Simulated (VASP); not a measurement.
Mn: electric field gradients with PBE

Mn:

```
Mn
1.0
     2.30283    0.00000    0.00000
     0.00000    2.30283    0.00000
     0.00000    0.00000    2.30283
Mn
1
Direct
  0.00000 0.00000 0.00000
```

This cell differs from its parent crystal: volume scaled by 1.02.

```json
{"Program": "VASP 6.6.1", "Task": "electric field gradients", "Functional": "PBE", "Potentials or basis": "VASP PAW PBE potentials, release 64 (Mn_pv)", "Cutoff": "520 eV", "k mesh": "14 × 14 × 14", "Occupations": "fermi-dirac, width 0.05 eV", "Spin": "collinear spin, ferromagnetic start", "Starting moments": "[4.0] μB", "Dipole correction": "no", "Further INCAR settings": "ALGO = Normal; EDIFF = 1e-08; NBANDS = 16"}
```

- Pressure: -3.6 GPa
- Net moment: 0.51 μB per cell
- Site moments: Mn +0.51 μB
- Valence electrons inside the program's atomic spheres: Mn 11.96

Levels at points of the mesh, in eV from the Fermi level:
Spin up:
| k point | band 5 | band 6 | band 7 | band 8 | band 9 | band 10 |
| --- | --- | --- | --- | --- | --- | --- |
| (0.00, 0.00, 0.00) | -3.65 | -3.65 | 1.27 | 1.27 | 1.27 | 19.98 |
| (0.50, 0.00, 0.00) | -2.96 | -1.02 | -0.45 | -0.45 | 1.42 | 6.29 |
| (0.50, 0.50, 0.00) | -2.31 | -0.08 | -0.08 | 2.62 | 5.90 | 5.90 |
| (0.50, 0.50, 0.50) | -3.48 | -3.48 | 2.71 | 2.71 | 11.98 | 13.69 |
Spin down:
```tsv
k point	band 2	band 3	band 4	band 5	band 6	band 7	band 8	band 9	band 10	band 11
(0.00, 0.00, 0.00)	-47.41	-47.41	-7.82	-3.40	-3.40	1.98	1.98	1.98	20.14	20.14
(0.50, 0.00, 0.00)	-47.34	-47.34	-3.45	-2.70	-0.98	0.20	0.20	2.14	6.56	22.25
(0.50, 0.50, 0.00)	-48.11	-47.27	-4.51	-2.05	0.58	0.58	2.96	5.99	5.99	12.65
(0.50, 0.50, 0.50)	-48.01	-48.01	-2.97	-2.97	-2.97	3.05	3.05	11.91	13.84	13.84
```

It took 24 s on 1 thread of Intel(R) Xeon(R) 6975P-C (Granite Rapids), with other jobs on the host, peak memory 0.14 GiB.

Caveat: without QUAD_EFG the Cq values of the log hold for a quadrupole moment of 1 mb, not for the nuclei; the moment fell far below its start of 4 μB, so a state of higher moment may lie lower in energy.
